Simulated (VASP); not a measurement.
# Cd15S16 (a cell with a defect) in VASP: notebook

Runs on Cd15S16 (a cell with a defect). Level: PBE. Tasks: single point.

Program: VASP 6.6.1. These are calculated values, not measurements. Logs are shortened: lines on timing, memory, paths and dates and some standing lists are left out, and cuts for length are marked.

### 1 The cell of the first run

The cell holds a defect, 31 atoms: a = 8.328 Å, b = 8.328 Å, c = 13.535 Å, α = 90.00°, β = 90.00°, γ = 120.00°.

### 2 Single point, PBE, collinear spin

INCAR

```
SYSTEM = Cd15S16
  ALGO = Normal
  EDIFF = 1E-6
  ENCUT = 400
  GGA = PE
  GGA_COMPAT = .False.
  ISIF = 2
  ISMEAR = -1
  ISPIN = 2
  LASPH = .True.
  LCHARG = .True.
  LELF = .True.
  LORBIT = 11
  LREAL = Auto
  LVHAR = .True.
  LWAVE = .False.
  MAGMOM = 0 0 0 0.01 0 0 0 0.01 0 0 0 0 0 0 0.01 0.18 0.01 0.01 0.02 0.04 0.01 0 0.02 0.18 0.02 0.01 0.05 0.16 0.01 0.01 0.02
  NBANDS = 163
  NELECT = 277.0
  NELM = 200
  NUPDOWN = 1.0
  PREC = Accurate
  SIGMA = 0.01
```

KPOINTS

```
k-points
0
Gamma
  1 1 1
  0 0 0
```

POSCAR

```
Cd15S16
1.0
    8.3277842455     -0.0000000618      0.0000000000
   -4.1638920693      7.2120727447      0.0000000000
    0.0000000000      0.0000000000     13.5350132800
Cd S
15 16
Direct
    0.3305602752      0.1655484517      0.2600292756
    0.1650784741      0.3307101015      0.0000739779
    0.3548937433      0.1770342927      0.7450088869
    0.1644563372      0.3282740051      0.5018989755
    0.3328553270      0.6668025170      0.2525535994
    0.1644284970      0.8340210538      0.0002472317
    0.3334657427      0.6670450257      0.7496418545
    0.1621256913      0.8374544395      0.5012891343
    0.8338732300      0.1657040142      0.2600395554
    0.6661368468      0.3327677414      0.0057695664
    0.8222876601      0.1769841971      0.7449052843
    0.8337772875      0.6686405324      0.2608344832
    0.6689559367      0.8340549120      0.0002778030
    0.8219418971      0.6440081381      0.7444726579
    0.6750966857      0.8372379516      0.5013106461
    0.3356817778      0.1686056586      0.4425575984
    0.1655034252      0.3319786074      0.1858001945
    0.3355943925      0.1676274603      0.9330999288
    0.1665006993      0.3327974814      0.6888629095
    0.3339968729      0.6681184354      0.4375790189
    0.1649452048      0.8337567519      0.1859848923
    0.3330769937      0.6667552498      0.9366747096
    0.1658917270      0.8334861599      0.6884497742
    0.8334813123      0.1683135064      0.4426022967
    0.6659479782      0.3329505865      0.1906466758
    0.8314961852      0.1676080811      0.9330199176
    0.6660695056      0.3321178322      0.6587094255
    0.8307488474      0.6615941897      0.4432194233
    0.6678696854      0.8338700261      0.1860279612
    0.8311456708      0.6629937802      0.9326917954
    0.6674252492      0.8334165115      0.6884358096
```

Potentials or basis: VASP PAW PBE potentials, release 64 (Cd, S).

Run with:

```sh
> cat potpaw_PBE.64/Cd/POTCAR potpaw_PBE.64/S/POTCAR > POTCAR
> mpirun -np 1 vasp_gam > vasp.out
```

OUTCAR:

```text
SYSTEM = Cd15S16
   EDIFF = 1E-6
   ENCUT = 400
   GGA = PE
   ISIF = 2
   ISMEAR = -1
   ISPIN = 2
   LASPH = .True.
   LORBIT = 11
   LREAL = Auto
   NELECT = 277.0
   NELM = 200
   NUPDOWN = 1.0
   PREC = Accurate

 ion  position               nearest neighbor table
   1  0.331  0.166  0.260-  16 2.47  17 2.59  21 2.59  25 2.59
   2  0.165  0.331  0.000-  17 2.51  22 2.57  18 2.57  26 2.57
   3  0.355  0.177  0.745-  27 2.53  18 2.55  23 2.60  19 2.60
   4  0.164  0.328  0.502-  16 2.52  24 2.52  19 2.53  20 2.60
   5  0.333  0.667  0.253-  20 2.50  21 2.58  17 2.58  29 2.58
   6  0.164  0.834  0.000-  21 2.51  22 2.57  30 2.57  18 2.57
   7  0.333  0.667  0.750-  22 2.53  31 2.55  19 2.55  23 2.55
   8  0.162  0.837  0.501-  28 2.52  16 2.52  23 2.53  20 2.61
   9  0.834  0.166  0.260-  24 2.47  25 2.59  17 2.59  29 2.59
  10  0.666  0.333  0.006-  25 2.50  18 2.58  30 2.58  26 2.58
  11  0.822  0.177  0.745-  27 2.53  26 2.55  31 2.60  19 2.60
  12  0.834  0.669  0.261-  28 2.47  29 2.59  21 2.59  25 2.60
  13  0.669  0.834  0.000-  29 2.51  22 2.57  30 2.57  26 2.57
  14  0.822  0.644  0.744-  27 2.53  30 2.55  31 2.60  23 2.60
  15  0.675  0.837  0.501-  28 2.52  24 2.52  31 2.53  20 2.61
  16  0.336  0.169  0.443-   1 2.47   8 2.52   4 2.52
  17  0.166  0.332  0.186-   2 2.51   5 2.58   1 2.59   9 2.59
  18  0.336  0.168  0.933-   3 2.55   2 2.57   6 2.57  10 2.58
  19  0.167  0.333  0.689-   4 2.53   7 2.55  11 2.60   3 2.60
  20  0.334  0.668  0.438-   5 2.50   4 2.60  15 2.61   8 2.61
  21  0.165  0.834  0.186-   6 2.51   5 2.58   1 2.59  12 2.59
  22  0.333  0.667  0.937-   7 2.53  13 2.57   6 2.57   2 2.57
  23  0.166  0.833  0.688-   8 2.53   7 2.55   3 2.60  14 2.60
  24  0.833  0.168  0.443-   9 2.47  15 2.52   4 2.52
  25  0.666  0.333  0.191-  10 2.50   9 2.59   1 2.59  12 2.60
  26  0.831  0.168  0.933-  11 2.55   2 2.57  13 2.57  10 2.58
  27  0.666  0.332  0.659-   3 2.53  11 2.53  14 2.53
  28  0.831  0.662  0.443-  12 2.47  15 2.52   8 2.52
  29  0.668  0.834  0.186-  13 2.51   5 2.58  12 2.59   9 2.59
  30  0.831  0.663  0.933-  14 2.55  13 2.57   6 2.57  10 2.58
  31  0.667  0.833  0.688-  15 2.53   7 2.55  11 2.60  14 2.60

  LATTYP: Found a hexagonal cell.
 ALAT       =     8.3277842455
 C/A-ratio  =     1.6252838547

  Lattice vectors:

 A1 = (   8.3277842455,  -0.0000000618,   0.0000000000)
 A2 = (  -4.1638920693,   7.2120727447,   0.0000000000)
 A3 = (   0.0000000000,   0.0000000000,  13.5350132800)

Analysis of symmetry for initial positions (statically):
=====================================================================
 Subroutine PRICEL returns:
 Original cell was already a primitive cell.

 Routine SETGRP: Setting up the symmetry group for a
 hexagonal supercell.

 Subroutine GETGRP returns: Found  1 space group operations
 (whereof  1 operations were pure point group operations)
 out of a pool of 24 trial point group operations.

The static configuration has the point symmetry C_1 .

Analysis of symmetry for dynamics (positions and initial velocities):
=====================================================================
 Subroutine PRICEL returns:
 Original cell was already a primitive cell.

 Routine SETGRP: Setting up the symmetry group for a
 hexagonal supercell.

 Subroutine GETGRP returns: Found  1 space group operations
 (whereof  1 operations were pure point group operations)
 out of a pool of 24 trial point group operations.

The dynamic configuration has the point symmetry C_1 .

Analysis of structural, dynamic, and magnetic symmetry:
=====================================================================
 Subroutine PRICEL returns:
 Original cell was already a primitive cell.

 Routine SETGRP: Setting up the symmetry group for a
 hexagonal supercell.

 Subroutine GETGRP returns: Found  1 space group operations
 (whereof  1 operations were pure point group operations)
 out of a pool of 24 trial point group operations.

The overall configuration has the point symmetry C_1 .

 Subroutine INISYM returns: Found  1 space group operations
 (whereof  1 operations are pure point group operations),
 and found     1 'primitive' translations

----------------------------------------------------------------------------------------

                                     Primitive cell

  volume of cell :     812.9208

  direct lattice vectors                    reciprocal lattice vectors
     8.327784246 -0.000000062  0.000000000     0.120079961  0.069328196  0.000000000
    -4.163892069  7.212072745  0.000000000     0.000000001  0.138656395  0.000000000
     0.000000000  0.000000000 13.535013280     0.000000000  0.000000000  0.073882454

  length of vectors
     8.327784246  8.327784246 13.535013280     0.138656395  0.138656395  0.073882454

[... 96 lines left out ...]
   k-points           NKPTS =      1   k-points in BZ     NKDIM =      1   number of bands    NBANDS=    163
   number of dos      NEDOS =    301   number of ions     NIONS =     31
   total plane-waves  NPLWV = 262440
   dimension x,y,z NGX =    54 NGY =   54 NGZ =   90
   dimension x,y,z NGXF=   108 NGYF=  108 NGZF=  180
   ions per type =              15  16
   NGX,Y,Z   is equivalent  to a cutoff of  10.78, 10.78, 11.05 a.u.
   NGXF,Y,Z  is equivalent  to a cutoff of  21.56, 21.56, 22.11 a.u.
 SYSTEM =  Cd15S16
   PREC   = accura    normal or accurate (medium, high low for compatibility)
   ISTART =      0    job   : 0-new  1-cont  2-samecut
   ICHARG =      2    charge: 1-file 2-atom 10-const
   ISPIN  =      2    spin polarized calculation?
   LNONCOLLINEAR =      F non collinear calculations
   LSORBIT =      F    spin-orbit coupling
   LASPH  =      T    aspherical Exc in radial PAW
   ENCUT  =  400.0 eV  29.40 Ry    5.42 a.u.  13.58 13.58 22.07*2*pi/ulx,y,z
   NELM   =    200;   NELMIN=  2; NELMDL= -5     # of ELM steps
   EDIFF  = 0.1E-05   stopping-criterion for ELM
   LREAL  =      T    real-space projection
   EDIFFG = 0.1E-04   stopping-criterion for IOM
   NSW    =      0    number of steps for IOM
   IBRION =     -1    ionic relax: 0-MD 1-quasi-New 2-CG
   NFREE  =      0    steps in history (QN), initial steepest desc. (CG)
   ISIF   =      2    stress and relaxation
   ISYM   =      2    0-nonsym 1-usesym 2-fastsym
   POTIM  = 0.5000    time-step for ionic-motion
   TEBEG  =    0.0;   TEEND  =   0.0 temperature during run
   PSTRESS=    0.0 pullay stress
   NELECT =     277.0000    total number of electrons
   NUPDOWN=       1.0000    fix difference up-down
   EMIN   =  10.00;   EMAX   =-10.00  energy-range for DOS
   EFERMI =   0.00;   METHOD = LEGACY
   ISMEAR =    -1;   SIGMA  =   0.01  broadening in eV -4-tet -1-fermi 0-gaus
   EFERMI_NEDOS =   21; number of points for ismear=-14 and -15
   IALGO  =     38    algorithm
   IMIX   =      4    mixing-type and parameters
     AMIX     =   0.40;   BMIX     =  1.00
     AMIX_MAG =   1.60;   BMIX_MAG =  1.00
  volume/ion in A,a.u.               =      26.22       176.96
  Fermi-wavevector in a.u.,A,eV,Ry     =   1.143454  2.160815 17.789439  1.307487
  Thomas-Fermi vector in A             =   2.280149
   LORBIT       =     11    0 simple, 1 ext, 2 COOP (PROOUT), +10 PAW based schemes
   GGA     = PE    functional components
   LHFCALC =     F    Hartree Fock is set to
   AEXX    =    0.0000 exact exchange contribution
   IVDW    =     0    specifies the selected vdW correction
   LEPSILON=     F    determine dielectric tensor
   LRPA    =     F    only Hartree local field effects (RPA)
 spin polarized calculation
  energy-cutoff  :      400.00
  volume of cell :      812.92
 maximum number of plane-waves:      7370
 NGX is ok and might be reduce to    54
   NGX = 27   NGY = 27   NGZ = 45

 number of electron     277.0000082 magnetization       0.9996500

 Free energy of the ion-electron system (eV)
  ---------------------------------------------------
  ext. energy  EPLUGINS =         0.00000000
  ---------------------------------------------------
  free energy    TOTEN  =       -86.21297852 eV

  energy without entropy =      -86.19934786  energy(sigma->0) =      -86.20616319

 E-fermi :   1.2854     XC(G=0):  -8.8425

 val. band max:        1.2823345254   @ k =   0.0000   0.0000   0.0000
 cond. band min:       1.2884666920   @ k =   0.0000   0.0000   0.0000
 fundamental gap:      0.0061321666
 Fermi energy:         1.3788139590

 spin component 1

 k-point     1 :       0.0000    0.0000    0.0000
  band No.  band energies     occupation
      1     -11.1432      1.00000
      2     -10.9323      1.00000
      3     -10.8560      1.00000
      4     -10.7772      1.00000
      5     -10.7769      1.00000
      6     -10.7759      1.00000
[... 142 lines left out ...]
    149       4.4467      0.00000
    150       4.6978      0.00000
 Fermi energy:         1.2854006087

 spin component 2

 k-point     1 :       0.0000    0.0000    0.0000
  band No.  band energies     occupation
      1     -11.1264      1.00000
      2     -10.9156      1.00000
      3     -10.8115      1.00000
      4     -10.7676      1.00000
      5     -10.7642      1.00000
      6     -10.7637      1.00000
[... 142 lines left out ...]
    149       4.4585      0.00000
    150       4.7203      0.00000
 [bands above 150 left out]

------------------------ aborting loop because EDIFF is reached ----------------------------------------

  FORCE on cell =-STRESS in cart. coord.  units (eV):
  Direction    XX          YY          ZZ          XY          YZ          ZX
  --------------------------------------------------------------------------------------
  -------------------------------------------------------------------------------------
  Total       19.1565592     19.5392456      9.1849729      0.0304667     -0.0262232      0.0016780
  in kB       37.7554665     38.5096991     18.1025691      0.0600465     -0.0516830      0.0033071
  external PRESSURE =      31.4559116 kB  Pullay stress =       0.0000000 kB

 VOLUME and BASIS-vectors are now :
 -----------------------------------------------------------------------------
  energy-cutoff  :      400.00
  volume of cell :      812.92
      direct lattice vectors                 reciprocal lattice vectors
     8.327784246 -0.000000062  0.000000000     0.120079961  0.069328196  0.000000000
    -4.163892069  7.212072745  0.000000000     0.000000001  0.138656395  0.000000000
     0.000000000  0.000000000 13.535013280     0.000000000  0.000000000  0.073882454

 POSITION                                       TOTAL-FORCE (eV/Angst)
 -----------------------------------------------------------------------------------
      2.06351      1.19395      3.51950         0.001869     -0.000942     -0.008525
     -0.00230      2.38511      0.00100        -0.000980     -0.003683     -0.005321
      2.21833      1.27678     10.08371         0.004235      0.000626      0.002331
      0.00266      2.36754      6.79321        -0.000468      0.002277     -0.002657
     -0.00455      4.80903      3.41832         0.002028      0.001354     -0.009127
     -2.10345      6.01502      0.00335        -0.003964      0.001925     -0.003907
[... 23 lines left out ...]
      4.16097      4.78156     12.62400         0.000969      0.002556     -0.000111
      2.08792      6.01066      9.31799         0.005229      0.005155      0.007967
 -----------------------------------------------------------------------------------
    total drift:                                0.002379     -0.000712      0.002062

  FREE ENERGIE OF THE ION-ELECTRON SYSTEM (eV)
  ---------------------------------------------------
  free  energy   TOTEN  =       -86.2129785159 eV

  energy  without entropy=      -86.1993478608  energy(sigma->0) =      -86.20616319

 total charge

# of ion       s       p       d       tot
------------------------------------------
    1        0.411   0.310   9.562  10.283
    2        0.404   0.312   9.566  10.282
    3        0.410   0.304   9.563  10.277
    4        0.411   0.325   9.558  10.294
    5        0.405   0.313   9.565  10.282
    6        0.404   0.312   9.566  10.282
[... 23 lines left out ...]
   30        1.305   2.441   0.000   3.746
   31        1.304   2.442   0.000   3.746
--------------------------------------------------
tot         27.101  43.503 143.443 214.047

 magnetization (x)

# of ion       s       p       d       tot
------------------------------------------
    1       -0.002  -0.001   0.005   0.002
    2       -0.000  -0.000   0.001   0.000
    3       -0.001   0.001   0.004   0.004
    4       -0.004   0.001   0.013   0.010
    5       -0.000  -0.001   0.002   0.001
    6       -0.000  -0.000   0.001   0.000
[... 23 lines left out ...]
   30        0.000   0.005   0.000   0.006
   31        0.000   0.017   0.000   0.017
--------------------------------------------------
tot         -0.001   0.598   0.069   0.666
```

Wall time 10 min (1 thread of Oxide Virtual Turin-like, shared host); peak memory 0.72 GiB.

What came out:

| Property | Result |
| --- | --- |
| Free energy | -86.2130 eV |
| Largest force | 0.056 eV/Å |
| Net moment | 1.00 μB per cell |
| Site moments | Cd +0.00, +0.01 (each value once); S +0.14, +0.01, +0.02, +0.04, +0.00, +0.15, +0.13 (each value once) μB |
| Valence electrons inside the program's atomic spheres | Cd 10.28, 10.29 (each value once); S 3.71, 3.75, 3.74, 3.70 (each value once) |

Forces on the atoms (eV/Å):
```
Cd   0.002 -0.001 -0.009
Cd  -0.001 -0.004 -0.005
Cd   0.004  0.001  0.002
Cd   0.000  0.002 -0.003
Cd   0.002  0.001 -0.009
Cd  -0.004  0.002 -0.004
Cd  -0.002 -0.001  0.002
Cd   0.001 -0.001 -0.006
Cd   0.000  0.000 -0.008
Cd   0.001  0.002 -0.004
Cd  -0.006  0.003  0.003
Cd   0.002 -0.001 -0.008
Cd   0.004  0.003 -0.003
Cd   0.001 -0.008  0.002
Cd  -0.003 -0.004 -0.004
S    0.033  0.020  0.024
S    0.000 -0.002  0.004
S   -0.002  0.000 -0.003
S   -0.002 -0.006  0.007
S   -0.001 -0.002  0.011
S    0.000  0.001  0.001
S   -0.001 -0.001  0.001
S   -0.006  0.004  0.008
S   -0.038  0.023  0.022
S    0.002  0.002  0.004
S    0.003  0.001 -0.002
S    0.002  0.002 -0.056
S    0.000 -0.045  0.022
S    0.001  0.001  0.002
S    0.001  0.003  0.000
S    0.005  0.005  0.008
```

Caveat: the k points lie up to 0.87 Å⁻¹ apart, too coarse for converged energies, forces and pressures; the cell carries a net charge on a neutralising background, which shifts energy and pressure; the cell is charged against a uniform background, so pressure and absolute levels hang on convention; the total moment is fixed, so each spin has its own Fermi level and the state may be an excited one.

(Part 1 of 2 ends here.)
